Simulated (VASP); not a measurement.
# Sn2Ir (R-3m) in VASP: notebook

Runs on Sn2Ir. Level: LDA. Tasks: single point.

All numbers are computed with VASP 6.6.1; they aren't measurements. Logs are shortened: lines on timing, memory, paths and dates and some standing lists are left out, and cuts for length are marked.

## Step 1: The cell of the first run

The structure is trigonal, space group R-3m (No. 166). The conventional cell has a = 4.526 Å, b = 4.526 Å, c = 10.758 Å, α = 90.00°, β = 90.00°, γ = 120.00°. Sn (site symmetry 3m) has 4 Ir at 2.69 to 2.76 Å and 6 Sn at 3.17 Å within 3.5 Å. Ir (site symmetry -3m) has 8 Sn at 2.69 to 2.76 Å within 3.5 Å.

## Step 2: Single point, LDA (equal xy, yz and zx shear strains of -2 %)

File INCAR:

```
SYSTEM = Sn2Ir
ALGO     = Normal         ! electronic algorithm
EDIFF    = 1E-6           ! SCF threshold, eV
ENCUT    = 520            ! plane-wave cutoff, eV
ISIF     = 2              ! what is computed and relaxed
ISMEAR   = -1             ! smearing method
LASPH    = .TRUE.         ! aspherical terms in the spheres
LCHARG   = .TRUE.         ! write CHGCAR
LELF     = .TRUE.         ! ELF
LREAL    = .FALSE.        ! projectors in reciprocal space
LVHAR    = .TRUE.       
LWAVE    = .FALSE.        ! write WAVECAR
NBANDS   = 26             ! bands
NELM     = 80             ! most SCF steps
PREC     = Accurate       ! precision mode
SIGMA    = 0.03           ! smearing width, eV
```

File KPOINTS:

```
k-points
0
G
  10 10 10
  0 0 0
```

File POSCAR:

```
Sn2Ir
1.0
   -0.0633800000      3.1373100000      3.1373100000
    3.1373100000     -0.0633800000      3.1373100000
    3.1373100000      3.1373100000     -0.0633800000
Sn Ir
2 1
Direct
    0.2500000000      0.2500000000      0.2500000000
    0.7500000000      0.7500000000      0.7500000000
    0.0000000000      0.0000000000      0.0000000000
```

Potentials or basis: VASP PAW LDA potentials, release 64 (Sn_d, Ir).

Launch:

```bash
cat potpaw_LDA.64/Sn_d/POTCAR potpaw_LDA.64/Ir/POTCAR > POTCAR
mpirun -np 1 vasp_std > vasp.out
```

OUTCAR:

```text
SYSTEM = Sn2Ir
   EDIFF = 1E-6
   ENCUT = 520
   ISIF = 2
   ISMEAR = -1
   LASPH = .TRUE.
   LREAL = .FALSE.
   NELM = 80
   PREC = Accurate

 ion  position               nearest neighbor table
   1  0.250  0.250  0.250-   3 2.69   3 2.76   3 2.76   3 2.76   2 3.17   2 3.17   2 3.17   2 3.17
                             2 3.17   2 3.17
   2  0.750  0.750  0.750-   3 2.69   3 2.76   3 2.76   3 2.76   1 3.17   1 3.17   1 3.17   1 3.17
                             1 3.17   1 3.17
   3  0.000  0.000  0.000-   1 2.69   2 2.69   2 2.76   2 2.76   2 2.76   1 2.76   1 2.76   1 2.76

  LATTYP: Found a trigonal (rhomboedric) cell.
 ALAT       =     4.4372790195
 COS(alpha) =     0.4797000918

  Lattice vectors:

 A1 = (  -0.0633800000,   3.1373100000,   3.1373100000)
 A2 = (   3.1373100000,  -0.0633800000,   3.1373100000)
 A3 = (   3.1373100000,   3.1373100000,  -0.0633800000)

Analysis of symmetry for initial positions (statically):
=====================================================================
 Subroutine PRICEL returns:
 Original cell was already a primitive cell.

 Routine SETGRP: Setting up the symmetry group for a
 trigonal (rhombohedral) supercell.

 Subroutine GETGRP returns: Found 12 space group operations
 (whereof 12 operations were pure point group operations)
 out of a pool of 12 trial point group operations.

The static configuration has the point symmetry D_3d.

Analysis of symmetry for dynamics (positions and initial velocities):
=====================================================================
 Subroutine PRICEL returns:
 Original cell was already a primitive cell.

 Routine SETGRP: Setting up the symmetry group for a
 trigonal (rhombohedral) supercell.

 Subroutine GETGRP returns: Found 12 space group operations
 (whereof 12 operations were pure point group operations)
 out of a pool of 12 trial point group operations.

The dynamic configuration has the point symmetry D_3d.

 Subroutine INISYM returns: Found 12 space group operations
 (whereof 12 operations are pure point group operations),
 and found     1 'primitive' translations

----------------------------------------------------------------------------------------

                                     Primitive cell

  volume of cell :      63.6305

  direct lattice vectors                    reciprocal lattice vectors
    -0.063380000  3.137310000  3.137310000    -0.154622272  0.157810360  0.157810360
     3.137310000 -0.063380000  3.137310000     0.157810360 -0.154622272  0.157810360
     3.137310000  3.137310000 -0.063380000     0.157810360  0.157810360 -0.154622272

  length of vectors
     4.437279019  4.437279019  4.437279019     0.271507396  0.271507396  0.271507396

  position of ions in fractional coordinates (direct lattice)
     0.250000000  0.250000000  0.250000000
     0.750000000  0.750000000  0.750000000
     0.000000000  0.000000000  0.000000000

  ion indices of the primitive-cell ions
   primitive index   ion index
                 1           1
                 2           2
                 3           3

----------------------------------------------------------------------------------------

 KPOINTS: k-points

Automatic generation of k-mesh.
 Grid dimensions read from file:
 generate k-points for:   10   10   10

 Generating k-lattice:

  Cartesian coordinates                     Fractional coordinates (reciprocal lattice)
    -0.015462227  0.015781036  0.015781036     0.100000000  0.000000000  0.000000000
     0.015781036 -0.015462227  0.015781036     0.000000000  0.100000000  0.000000000
     0.015781036  0.015781036 -0.015462227     0.000000000  0.000000000  0.100000000

  Length of vectors
     0.027150740  0.027150740  0.027150740

  Shift w.r.t. Gamma in fractional coordinates (k-lattice)
     0.000000000  0.000000000  0.000000000

 Subroutine IBZKPT returns following result:
 ===========================================

 Found    116 irreducible k-points:

 Following reciprocal coordinates:
            Coordinates               Weight
  0.000000  0.000000  0.000000      1.000000
  0.100000 -0.000000 -0.000000      6.000000
  0.200000 -0.000000 -0.000000      6.000000
  0.300000  0.000000 -0.000000      6.000000
  0.400000  0.000000 -0.000000      6.000000
  0.500000  0.000000  0.000000      3.000000
[... 16 lines left out ...]
  0.300000  0.300000 -0.000000      6.000000
  0.400000  0.300000 -0.000000     12.000000
 [... further k-points ...]
   k-points           NKPTS =    116   k-points in BZ     NKDIM =    116   number of bands    NBANDS=     26
   number of dos      NEDOS =    301   number of ions     NIONS =      3
   total plane-waves  NPLWV =  46656
   dimension x,y,z NGX =    36 NGY =   36 NGZ =   36
   dimension x,y,z NGXF=    72 NGYF=   72 NGZF=   72
   ions per type =               2   1
   NGX,Y,Z   is equivalent  to a cutoff of  13.49, 13.49, 13.49 a.u.
   NGXF,Y,Z  is equivalent  to a cutoff of  26.98, 26.98, 26.98 a.u.
 SYSTEM =  Sn2Ir
[... 60 lines left out ...]
 cond. band min:       8.8061574901   @ k =   0.5000   0.2000   0.1000
 fundamental gap:      0.0169210612
 Fermi energy:         8.8041418016

 k-point     1 :       0.0000    0.0000    0.0000
  band No.  band energies     occupation
      1     -12.6398      2.00000
      2     -12.6398      2.00000
      3     -12.5221      2.00000
      4     -12.5221      2.00000
      5     -12.5191      2.00000
      6     -12.3649      2.00000
[... 18 lines left out ...]
     25      13.3355      0.00000
     26      13.6758      0.00000

 k-point     2 :       0.1000   -0.0000   -0.0000
  band No.  band energies     occupation
      1     -12.6299      2.00000
      2     -12.6297      2.00000
      3     -12.5205      2.00000
      4     -12.5179      2.00000
      5     -12.5154      2.00000
      6     -12.3683      2.00000
[... 18 lines left out ...]
     25      13.8566      0.00000
     26      14.1944      0.00000

 k-point     3 :       0.2000   -0.0000   -0.0000
  band No.  band energies     occupation
      1     -12.6009      2.00000
      2     -12.6004      2.00000
      3     -12.5146      2.00000
      4     -12.5058      2.00000
      5     -12.5041      2.00000
      6     -12.3784      2.00000
[... 18 lines left out ...]
     25      14.7447      0.00000
     26      15.2041      0.00000

 k-point     4 :       0.3000    0.0000   -0.0000
  band No.  band energies     occupation
      1     -12.5557      2.00000
      2     -12.5547      2.00000
      3     -12.5009      2.00000
      4     -12.4869      2.00000
      5     -12.4865      2.00000
      6     -12.3947      2.00000
[... 18 lines left out ...]
     25      15.8190      0.00000
     26      16.3271      0.00000

 k-point     5 :       0.4000    0.0000   -0.0000
  band No.  band energies     occupation
      1     -12.4987      2.00000
      2     -12.4974      2.00000
      3     -12.4787      2.00000
      4     -12.4646      2.00000
      5     -12.4632      2.00000
      6     -12.4157      2.00000
[... 18 lines left out ...]
     25      16.8787      0.00000
     26      17.4423      0.00000

 k-point     6 :       0.5000    0.0000    0.0000
  band No.  band energies     occupation
      1     -12.4594      2.00000
      2     -12.4465      2.00000
      3     -12.4429      2.00000
      4     -12.4389      2.00000
      5     -12.4367      2.00000
      6     -12.4351      2.00000
[... 427 lines left out ...]
 k-point    21 :      -0.3000    0.2000    0.0000
  band No.  band energies     occupation
      1     -12.5604      2.00000
      2     -12.4943      2.00000
      3     -12.4745      2.00000
      4     -12.4468      2.00000
      5     -12.4391      2.00000
      6     -12.4355      2.00000
[... 18 lines left out ...]
     25      16.4309      0.00000
     26      17.5198      0.00000

 k-point    22 :      -0.2000    0.2000    0.0000
  band No.  band energies     occupation
      1     -12.5882      2.00000
      2     -12.5089      2.00000
      3     -12.5025      2.00000
      4     -12.4899      2.00000
      5     -12.4628      2.00000
      6     -12.4168      2.00000
[... 18 lines left out ...]
     25      15.4206      0.00000
     26      18.3186      0.00000

 k-point    23 :       0.3000    0.3000   -0.0000
  band No.  band energies     occupation
      1     -12.6255      2.00000
      2     -12.5469      2.00000
      3     -12.4741      2.00000
      4     -12.4690      2.00000
      5     -12.4668      2.00000
      6     -12.4076      2.00000
[... 18 lines left out ...]
     25      18.2381      0.00000
     26      18.2393      0.00000

 k-point    24 :       0.4000    0.3000   -0.0000
  band No.  band energies     occupation
      1     -12.6134      2.00000
      2     -12.5469      2.00000
      3     -12.4597      2.00000
      4     -12.4525      2.00000
      5     -12.4453      2.00000
      6     -12.4349      2.00000
[... 18 lines left out ...]
     25      18.5615      0.00000
     26      18.9794      0.00000

 [... further k-points ...]

------------------------ aborting loop because EDIFF is reached ----------------------------------------

  FORCE on cell =-STRESS in cart. coord.  units (eV):
  Direction    XX          YY          ZZ          XY          YZ          ZX
  --------------------------------------------------------------------------------------
  -------------------------------------------------------------------------------------
  Total       -0.6583465     -0.6583465     -0.6583465      0.5208760      0.5208760      0.5208760
  in kB      -16.5767569    -16.5767569    -16.5767569     13.1153348     13.1153348     13.1153348
  external PRESSURE =     -16.5767569 kB  Pullay stress =       0.0000000 kB

 VOLUME and BASIS-vectors are now :
 -----------------------------------------------------------------------------
  energy-cutoff  :      520.00
  volume of cell :       63.63
      direct lattice vectors                 reciprocal lattice vectors
    -0.063380000  3.137310000  3.137310000    -0.154622272  0.157810360  0.157810360
     3.137310000 -0.063380000  3.137310000     0.157810360 -0.154622272  0.157810360
     3.137310000  3.137310000 -0.063380000     0.157810360  0.157810360 -0.154622272

 POSITION                                       TOTAL-FORCE (eV/Angst)
 -----------------------------------------------------------------------------------
      1.55281      1.55281      1.55281         0.154018      0.154018      0.154018
      4.65843      4.65843      4.65843        -0.154018     -0.154018     -0.154018
      0.00000      0.00000      0.00000         0.000000     -0.000000      0.000000
 -----------------------------------------------------------------------------------
    total drift:                                0.000000      0.000000      0.000000

  FREE ENERGIE OF THE ION-ELECTRON SYSTEM (eV)
  ---------------------------------------------------
  free  energy   TOTEN  =       -20.2358902297 eV

  energy  without entropy=      -20.2319241827  energy(sigma->0) =      -20.23390721
```

Run time: 3.1 min. Hardware: 1 thread of Intel Xeon 8481C, shared host; peak memory 0.3 GiB.

Results:

* Free energy: -20.2359 eV
* Pressure: -1.7 GPa
* Largest force: 0.267 eV/Å
* Band gap on the k mesh: zero (an odd number of electrons rules out a gap without spin polarisation)

Forces on the atoms (eV/Å):
```
Sn   0.154  0.154  0.154
Sn  -0.154 -0.154 -0.154
Ir   0.000  0.000  0.000
```

Levels at points of the mesh, in eV from the Fermi level:
```
           k point  band 15  band 16  band 17  band 18  band 19  band 20  band 21  band 22  band 23  band 24
(0.00, 0.00, 0.00)    -2.33    -2.12    -2.12     3.60     3.61     3.61     3.84     3.84     4.02     4.53
(0.50, 0.00, 0.00)    -2.84    -2.06    -2.05    -0.03     0.06     1.34     2.55     4.22     4.25     8.58
(0.50, 0.50, 0.00)    -2.80    -2.55    -2.45    -2.16    -1.96     1.25     3.37     8.08     8.14     8.28
(0.50, 0.50, 0.50)    -3.07    -2.06    -2.06    -0.18    -0.18     1.08     2.47     4.02     4.02     9.00
```

Caveat: the cell differs from its parent crystal (equal xy, yz and zx shear strains of -2 %); spin-orbit coupling is left out, which moves the levels of the heavy elements.

## Step 3: Single point, LDA (equal xy, yz and zx shear strains of -1 %)

File INCAR:

```
PREC = Accurate
ENCUT = 520
EDIFF = 1E-6
ISMEAR = -1
SIGMA = 0.03
LREAL = F
LASPH = T
NELM = 80
ALGO = Normal
ISIF = 2
LWAVE = F
LCHARG = F
GGA = CA
NBANDS = 26
```

File KPOINTS:

```
Automatic mesh
0
Gamma
  10 10 10
```

File POSCAR:

```
Sn2Ir
1.0
   -0.0316900000      3.1531550000      3.1531550000
    3.1531550000     -0.0316900000      3.1531550000
    3.1531550000      3.1531550000     -0.0316900000
Sn Ir
2 1
Direct
    0.2500000000      0.2500000000      0.2500000000
    0.7500000000      0.7500000000      0.7500000000
    0.0000000000      0.0000000000      0.0000000000
```

Potentials or basis: VASP PAW LDA potentials, release 64 (Sn_d, Ir).

Launch:

```bash
cat potpaw_LDA.64/Sn_d/POTCAR potpaw_LDA.64/Ir/POTCAR > POTCAR
mpirun -np 1 vasp_std > vasp.out
```

Wall time 2.5 min (1 thread of Intel Xeon 8481C, shared host); peak memory 0.3 GiB.

Results (log left out):

- Free energy: -20.2469 eV
- Pressure: -1.8 GPa
- Largest force: 0.130 eV/Å
- Band gap on the k mesh: zero (an odd number of electrons rules out a gap without spin polarisation)

Forces in eV/Å, atoms in the order of the input:
```
Sn   0.075  0.075  0.075
Sn  -0.075 -0.075 -0.075
Ir   0.000  0.000  0.000
```

Stress tensor (GPa, compression positive):
```
-1.79  0.57  0.57
 0.57 -1.79  0.57
 0.57  0.57 -1.79
```

Levels at points of the mesh, in eV from the Fermi level:
```tsv
k point	band 16	band 17	band 18	band 19	band 20	band 21	band 22	band 23
(0.00, 0.00, 0.00)	-2.12	-2.12	3.61	3.61	3.61	3.88	3.88	3.98
(0.50, 0.00, 0.00)	-2.06	-2.05	-0.03	0.01	1.30	2.56	4.19	4.20
(0.50, 0.50, 0.00)	-2.52	-2.47	-2.16	-1.96	1.26	3.36	8.10	8.13
(0.50, 0.50, 0.50)	-2.06	-2.06	-0.11	-0.11	1.17	2.51	4.09	4.09
```

Caveat: the cell differs from its parent crystal (equal xy, yz and zx shear strains of -1 %); spin-orbit coupling is left out, which moves the levels of the heavy elements.

## Step 4: Single point, LDA (equal xy, yz and zx shear strains of +1 %)

File INCAR:

```
SYSTEM = Sn2Ir
ALGO = Normal
EDIFF = 1E-6
ENCUT = 520
GGA = CA
ISIF = 2
ISMEAR = -1
LASPH = .True.
LCHARG = .False.
LREAL = .False.
LWAVE = .False.
NBANDS = 26
NELM = 60
PREC = Accurate
SIGMA = 0.03
```

File KPOINTS:

```
k-points
0
Gamma
  10 10 10
  0 0 0
```

File POSCAR:

```
Sn2Ir
1.0
    0.0316900000      3.1848450000      3.1848450000
    3.1848450000      0.0316900000      3.1848450000
    3.1848450000      3.1848450000      0.0316900000
Sn Ir
2 1
Direct
    0.2500000000      0.2500000000      0.2500000000
    0.7500000000      0.7500000000      0.7500000000
    0.0000000000      0.0000000000      0.0000000000
```

Launch:

```bash
cat potpaw_LDA.64/Sn_d/POTCAR potpaw_LDA.64/Ir/POTCAR > POTCAR
mpirun -np 1 vasp_std > vasp.out
```

Wall time 3.3 min (1 thread of Intel Xeon 8481C, shared host); peak memory 0.3 GiB.

The run converged. Its results:

```
Free energy            : -20.2473 eV
Pressure               : -1.8 GPa
Largest force          : 0.119 eV/Å
Band gap on the k mesh : zero (an odd number of electrons rules out a gap without spin polarisation)
```

Forces on the atoms (eV/Å):
```
Sn  -0.069 -0.069 -0.069
Sn   0.069  0.069  0.069
Ir   0.000  0.000  0.000
```

Stress tensor (GPa, compression positive):
```
-1.80 -0.48 -0.48
-0.48 -1.80 -0.48
-0.48 -0.48 -1.80
```

Levels at points of the mesh, in eV from the Fermi level:
| k point | band 16 | band 17 | band 18 | band 19 | band 20 | band 21 | band 22 | band 23 |
| --- | --- | --- | --- | --- | --- | --- | --- | --- |
| (0.00, 0.00, 0.00) | -2.12 | -2.12 | 3.61 | 3.61 | 3.61 | 3.82 | 3.96 | 3.96 |
| (0.50, 0.00, 0.00) | -2.06 | -2.06 | -0.09 | -0.03 | 1.23 | 2.53 | 4.14 | 4.15 |
| (0.50, 0.50, 0.00) | -2.53 | -2.48 | -2.16 | -1.97 | 1.26 | 3.36 | 8.09 | 8.14 |
| (0.50, 0.50, 0.50) | -2.06 | -2.06 | 0.04 | 0.04 | 1.35 | 2.59 | 4.24 | 4.24 |

Caveat: the cell differs from its parent crystal (equal xy, yz and zx shear strains of +1 %); spin-orbit coupling is left out, which moves the levels of the heavy elements.

## Step 5: Single point, LDA (equal xy, yz and zx shear strains of +2 %)

File INCAR:

```
PREC = Accurate ; ENCUT = 520
EDIFF = 1E-6 ; ISMEAR = -1
SIGMA = 0.03 ; LREAL = False
LASPH = True ; NELM = 80
ALGO = Normal ; ISIF = 2
LWAVE = False ; LCHARG = False
GGA = CA ; NBANDS = 26
```

File KPOINTS:

```
regular mesh
0
Gamma
  10 10 10
```

File POSCAR:

```
Sn2Ir
1.0
    0.0633800000      3.2006900000      3.2006900000
    3.2006900000      0.0633800000      3.2006900000
    3.2006900000      3.2006900000      0.0633800000
Sn Ir
2 1
Direct
    0.2500000000      0.2500000000      0.2500000000
    0.7500000000      0.7500000000      0.7500000000
    0.0000000000      0.0000000000      0.0000000000
```

Launch:

```bash
cat potpaw_LDA.64/Sn_d/POTCAR potpaw_LDA.64/Ir/POTCAR > POTCAR
mpirun -np 1 vasp_std > vasp.out
```

Run time: 3.4 min. Hardware: 1 thread of Intel Xeon 8481C, shared host; peak memory 0.3 GiB.

Results (log left out):

```yaml
Free_energy: -20.2388 eV
Pressure: -1.7 GPa
Largest_force: 0.222 eV/Å
Band_gap_on_the_k_mesh: zero (an odd number of electrons rules out a gap without spin polarisation)
```

Forces in eV/Å, atoms in the order of the input:
```
Sn  -0.128 -0.128 -0.128
Sn   0.128  0.128  0.128
Ir   0.000  0.000  0.000
```

Stress tensor (GPa, compression positive):
```
-1.68 -0.98 -0.98
-0.98 -1.68 -0.98
-0.98 -0.98 -1.68
```

Levels at points of the mesh, in eV from the Fermi level:
```tsv
k point	band 17	band 18	band 19	band 20	band 21	band 22
(0.00, 0.00, 0.00)	-2.13	3.61	3.61	3.61	3.71	4.00
(0.50, 0.00, 0.00)	-2.06	-0.15	-0.03	1.21	2.50	4.12
(0.50, 0.50, 0.00)	-2.46	-2.16	-1.97	1.25	3.37	8.05
(0.50, 0.50, 0.50)	-2.06	0.11	0.11	1.44	2.62	4.31
```

Caveat: the cell differs from its parent crystal (equal xy, yz and zx shear strains of +2 %); spin-orbit coupling is left out, which moves the levels of the heavy elements.

## Step 6: Overview

```csv
cell,gap on the mesh (eV),pressure (GPa),largest force (eV/Å)
"a = 4.437 Å, angles 61.3°, 3 atoms",none,-1.7,0.27
"a = 4.459 Å, angles 60.7°, 3 atoms",none,-1.8,0.13
"a = 4.504 Å, angles 59.3°, 3 atoms",none,-1.8,0.12
"a = 4.527 Å, angles 58.7°, 3 atoms",none,-1.7,0.22
```

Alike in all rows: task single point; level LDA; potentials or basis VASP PAW LDA potentials, release 64 (Sn_d, Ir); no spin polarisation; k mesh 10 × 10 × 10; cutoff (eV) 520; smearing fermi-dirac 0.03 eV.

Caveats: spin-orbit coupling is left out, which moves the levels of the heavy elements.

Absolute energies hang on the potentials; compare differences alone.

The gap in the log of VASP goes by the Fermi energy; the results here count the filled bands.